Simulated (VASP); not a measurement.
# SiC (P6_3mc) in VASP: notebook, part 2 of 2

VASP 6.6.1. The steps go on from the part before.

## 3. Single point, PBE (9.55 Å³/atom)

This run uses another cell than the first one, of 9.55 Å³/atom.

File INCAR:

```
PREC = Accurate
ENCUT = 520
EDIFF = 1E-7
ISMEAR = 0
SIGMA = 0.02
LREAL = Auto
LASPH = True
NELM = 80
ALGO = Normal
ISIF = 2
LWAVE = False
LCHARG = True
GGA = PE
LELF = True
LVHAR = True
NBANDS = 46
```

File KPOINTS:

```
Automatic mesh
0
Gamma
  12 12 2
```

File POSCAR:

```
SiC
1.0
    2.9997110359      0.0000000000      0.0000000000
   -1.4998555179      2.5978259611      0.0000000000
    0.0000000000      0.0000000000     19.6126153692
Si C
8 8
Direct
    0.3333333333      0.6666666667      0.2501307150
    0.6666666667      0.3333333333      0.7501307150
    0.3333333333      0.6666666667      0.6249912610
    0.6666666667      0.3333333333      0.1249912610
    0.0000000000      0.0000000000      0.0000839301
    0.0000000000      0.0000000000      0.5000839301
    0.3333333333      0.6666666667      0.8751553067
    0.6666666667      0.3333333333      0.3751553067
    0.3333333333      0.6666666667      0.9689090392
    0.6666666667      0.3333333333      0.4689090392
    0.0000000000      0.0000000000      0.0938643873
    0.0000000000      0.0000000000      0.5938643873
    0.3333333333      0.6666666667      0.3441128435
    0.6666666667      0.3333333333      0.8441128435
    0.3333333333      0.6666666667      0.7187525173
    0.6666666667      0.3333333333      0.2187525173
```

Potentials or basis: VASP PAW PBE potentials, release 64 (Si, C).

Launch:

```
cat potpaw_PBE.64/Si/POTCAR potpaw_PBE.64/C/POTCAR > POTCAR
mpirun -np 1 vasp_std > vasp.out
```

Wall time 12 min (1 thread of Oxide Virtual Turin-like, shared host); peak memory 0.33 GiB.

The run converged. Its results:

```yaml
Free_energy: -119.4447 eV
Pressure: 24.1 GPa
Largest_force: 0.012 eV/Å
Band_gap_on_the_k_mesh: 1.73 eV (least direct gap 2.84 eV)
```

Forces in eV/Å, atoms in the order of the input:
```
Si   0.000  0.000  0.007
Si   0.000  0.000  0.007
Si   0.000  0.000 -0.004
Si   0.000  0.000 -0.004
Si   0.000  0.000 -0.001
Si   0.000  0.000 -0.001
Si   0.000  0.000  0.003
Si   0.000  0.000  0.003
C    0.000  0.000 -0.012
C    0.000  0.000 -0.012
C    0.000  0.000  0.004
C    0.000  0.000  0.004
C    0.000  0.000 -0.002
C    0.000  0.000 -0.002
C    0.000  0.000  0.005
C    0.000  0.000  0.005
```

Stress tensor (GPa, compression positive):
```
24.15  0.00  0.00
 0.00 24.15  0.00
 0.00  0.00 24.05
```

Levels at points of the mesh, in eV from the valence-band top:
| k point | band 28 | band 29 | band 30 | band 31 | band 32 | band 33 | band 34 | band 35 | band 36 | band 37 |
| --- | --- | --- | --- | --- | --- | --- | --- | --- | --- | --- |
| (0.00, 0.00, 0.00) | -0.18 | -0.18 | -0.03 | 0.00 | 0.00 | 5.92 | 5.98 | 6.34 | 6.58 | 6.82 |
| (0.50, 0.00, 0.00) | -1.83 | -1.58 | -1.55 | -1.44 | -1.10 | 1.73 | 1.95 | 2.94 | 3.17 | 4.01 |
| (0.00, 0.00, 0.50) | -0.42 | -0.05 | -0.05 | -0.05 | -0.05 | 5.95 | 5.95 | 6.44 | 6.44 | 7.02 |
| (0.50, 0.00, 0.50) | -2.00 | -1.67 | -1.67 | -1.23 | -1.23 | 1.87 | 1.87 | 2.99 | 2.99 | 4.40 |

Caveat: the cell stands under pressure.

## 4. Single point, PBE (9.87 Å³/atom)

This run uses another cell than the first one, of 9.87 Å³/atom.

File INCAR:

```
SYSTEM = SiC
ALGO = Normal
EDIFF = 1E-7
ENCUT = 520
GGA = PE
ISIF = 2
ISMEAR = 0
LASPH = .TRUE.
LCHARG = .FALSE.
LREAL = Auto
LWAVE = .FALSE.
NBANDS = 46
NELM = 80
PREC = Accurate
SIGMA = 0.02
```

File KPOINTS:

```
k-points
0
G
  12 12 2
  0 0 0
```

File POSCAR:

```
SiC
1.0
    3.0322372481      0.0000000000      0.0000000000
   -1.5161186241      2.6259944871      0.0000000000
    0.0000000000      0.0000000000     19.8268836326
Si C
8 8
Direct
    0.3333333333      0.6666666667      0.2501175481
    0.6666666667      0.3333333333      0.7501175481
    0.3333333333      0.6666666667      0.6249916086
    0.6666666667      0.3333333333      0.1249916086
    0.0000000000      0.0000000000      0.0000861893
    0.0000000000      0.0000000000      0.5000861893
    0.3333333333      0.6666666667      0.8751655790
    0.6666666667      0.3333333333      0.3751655790
    0.3333333333      0.6666666667      0.9689139898
    0.6666666667      0.3333333333      0.4689139898
    0.0000000000      0.0000000000      0.0938630596
    0.0000000000      0.0000000000      0.5938630596
    0.3333333333      0.6666666667      0.3441167966
    0.6666666667      0.3333333333      0.8441167966
    0.3333333333      0.6666666667      0.7187452291
    0.6666666667      0.3333333333      0.2187452291
```

Launch:

```
cat potpaw_PBE.64/Si/POTCAR potpaw_PBE.64/C/POTCAR > POTCAR
mpirun -np 1 vasp_std > vasp.out
```

Wall time 12 min (1 thread of Oxide Virtual Turin-like, shared host); peak memory 0.33 GiB.

Results (log left out):

```yaml
Free_energy: -120.0561 eV
Pressure: 14.9 GPa
Largest_force: 0.018 eV/Å
Band_gap_on_the_k_mesh: 1.75 eV (least direct gap 2.85 eV)
```

Forces in eV/Å, atoms in the order of the input:
```
Si   0.000  0.000  0.009
Si   0.000  0.000  0.009
Si   0.000  0.000  0.000
Si   0.000  0.000  0.000
Si   0.000  0.000  0.003
Si   0.000  0.000  0.003
Si   0.000  0.000  0.003
Si   0.000  0.000  0.003
C    0.000  0.000 -0.004
C    0.000  0.000 -0.004
C    0.000  0.000 -0.018
C    0.000  0.000 -0.018
C    0.000  0.000  0.004
C    0.000  0.000  0.004
C    0.000  0.000  0.003
C    0.000  0.000  0.003
```

Levels at points of the mesh, in eV from the valence-band top:
```tsv
k point	band 29	band 30	band 31	band 32	band 33	band 34	band 35	band 36
(0.00, 0.00, 0.00)	-0.18	-0.03	0.00	0.00	5.63	5.69	6.04	6.29
(0.50, 0.00, 0.00)	-1.57	-1.53	-1.43	-1.10	1.75	1.96	2.91	3.15
(0.00, 0.00, 0.50)	-0.05	-0.05	-0.05	-0.05	5.66	5.66	6.14	6.14
(0.50, 0.00, 0.50)	-1.65	-1.65	-1.22	-1.22	1.88	1.88	2.96	2.96
```

Caveat: the cell stands under pressure. A k mesh can miss the band edges.

## 5. Single point, PBE (10.18 Å³/atom)

This run uses another cell than the first one, of 10.18 Å³/atom.

File INCAR:

```
SYSTEM = SiC
ALGO     = Normal         ! electronic algorithm
EDIFF    = 1E-6           ! SCF threshold, eV
ENCUT    = 520            ! plane-wave cutoff, eV
GGA      = PE             ! functional
ISIF     = 2              ! what is computed and relaxed
ISMEAR   = 0              ! smearing method
LASPH    = .True.         ! aspherical terms in the spheres
LCHARG   = .False.        ! write CHGCAR
LREAL    = Auto         
LWAVE    = .False.        ! write WAVECAR
NBANDS   = 46             ! bands
NELM     = 60             ! most SCF steps
PREC     = Accurate       ! precision mode
SIGMA    = 0.02           ! smearing width, eV
```

File KPOINTS:

```
k-points
0
Gamma
  12 12 2
  0 0 0
```

File POSCAR:

```
SiC
1.0
    3.0639832244      0.0000000000      0.0000000000
   -1.5319916122      2.6534873091      0.0000000000
    0.0000000000      0.0000000000     20.0378872530
Si C
8 8
Direct
    0.3333333333      0.6666666667      0.2501045303
    0.6666666667      0.3333333333      0.7501045303
    0.3333333333      0.6666666667      0.6249934104
    0.6666666667      0.3333333333      0.1249934104
    0.0000000000      0.0000000000      0.0000908602
    0.0000000000      0.0000000000      0.5000908602
    0.3333333333      0.6666666667      0.8751806139
    0.6666666667      0.3333333333      0.3751806139
    0.3333333333      0.6666666667      0.9689188762
    0.6666666667      0.3333333333      0.4689188762
    0.0000000000      0.0000000000      0.0938595855
    0.0000000000      0.0000000000      0.5938595855
    0.3333333333      0.6666666667      0.3441181454
    0.6666666667      0.3333333333      0.8441181454
    0.3333333333      0.6666666667      0.7187339780
    0.6666666667      0.3333333333      0.2187339780
```

Launch:

```
cat potpaw_PBE.64/Si/POTCAR potpaw_PBE.64/C/POTCAR > POTCAR
mpirun -np 1 vasp_std > vasp.out
```

Wall time 9.4 min (1 thread of Oxide Virtual Turin-like, shared host); peak memory 0.33 GiB.

It converged, with:

```
Free energy            : -120.3963 eV
Pressure               : 6.9 GPa
Largest force          : 0.014 eV/Å
Band gap on the k mesh : 1.76 eV (least direct gap 2.85 eV)
```

Forces on the atoms (eV/Å):
```
Si   0.000  0.000  0.009
Si   0.000  0.000  0.009
Si   0.000  0.000  0.002
Si   0.000  0.000  0.002
Si   0.000  0.000  0.001
Si   0.000  0.000  0.001
Si   0.000  0.000 -0.001
Si   0.000  0.000 -0.001
C    0.000  0.000  0.001
C    0.000  0.000  0.001
C    0.000  0.000 -0.007
C    0.000  0.000 -0.007
C    0.000  0.000 -0.014
C    0.000  0.000 -0.014
C    0.000  0.000  0.009
C    0.000  0.000  0.009
```

Levels at points of the mesh, in eV from the valence-band top:
```csv
k point,band 28,band 29,band 30,band 31,band 32,band 33,band 34,band 35,band 36,band 37
"(0.00, 0.00, 0.00)",-0.18,-0.18,-0.03,0.00,0.00,5.35,5.41,5.75,6.01,6.22
"(0.50, 0.00, 0.00)",-1.79,-1.55,-1.51,-1.41,-1.09,1.76,1.96,2.87,3.12,3.88
"(0.00, 0.00, 0.50)",-0.41,-0.05,-0.05,-0.05,-0.05,5.38,5.38,5.86,5.86,6.43
"(0.50, 0.00, 0.50)",-1.94,-1.63,-1.63,-1.21,-1.21,1.89,1.89,2.92,2.92,4.25
```

Caveat: the cell stands under pressure. A k mesh can miss the band edges.

## 6. Summary

```tsv
cell	gap on the mesh (eV)	pressure (GPa)	largest force (eV/Å)
a = 2.967, b = 2.967, c = 19.393 Å, angles 90.0, 90.0, 120.0°, 16 atoms, atomic positions A	1.71	34.8	-
a = 3.000, b = 3.000, c = 19.613 Å, angles 90.0, 90.0, 120.0°, 16 atoms, atomic positions A	1.73	24.1	0.01
a = 3.032, b = 3.032, c = 19.827 Å, angles 90.0, 90.0, 120.0°, 16 atoms, atomic positions B	1.75	14.9	0.02
a = 3.064, b = 3.064, c = 20.038 Å, angles 90.0, 90.0, 120.0°, 16 atoms, atomic positions B	1.76	6.9	0.01
```

Alike in all rows: task single point; level PBE; potentials or basis VASP PAW PBE potentials, release 64 (Si, C); no spin polarisation; k mesh 12 × 12 × 2; cutoff (eV) 520; smearing gaussian 0.02 eV.

Caveats: the cell stands under pressure.

Total energies depend on the potentials used, so only differences within one code and one set of settings carry meaning.
